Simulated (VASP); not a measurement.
Al, 1 atom in the cell. Symmetry: Im-3m, No. 229, cubic system. The conventional cell has a = 3.210 Å, b = 3.210 Å, c = 3.210 Å, α = 90.00°, β = 90.00°, γ = 90.00°. Al (site symmetry m-3m) has 14 Al at 2.78 to 3.21 Å within 3.7 Å. This isn't the form of Al at room conditions, which is fcc.

| Quantity | Value |
| --- | --- |
| Program | VASP 6.6.1 |
| Task | single point |
| Functional | revPBE |
| Potentials or basis | VASP PAW PBE potentials, release 64 (Al) |
| Cutoff | 500 eV |
| k mesh | 17 × 17 × 17 |
| Occupations | fermi-dirac, width 0.05 eV |
| Spin | no spin polarisation |
| Dipole correction | no |
| Further INCAR settings | ALGO = Normal; EDIFF = 1e-06; NBANDS = 8 |

Potentials or basis: VASP PAW PBE potentials, release 64 (Al).

Command:

```sh
$ cat potpaw_PBE.64/Al/POTCAR > POTCAR
$ mpirun -np 1 vasp_std > vasp.out
```

Hardware: 1 thread of Intel(R) Xeon(R) Processor (Emerald Rapids) (shared host).

Q: Estimate the wall time of this run.

A: Wall time 8.3 s on 1 thread of Intel(R) Xeon(R) Processor (Emerald Rapids), with other jobs on the host, peak memory 0.13 GiB. Counts: scf iterations 10, k points 165.
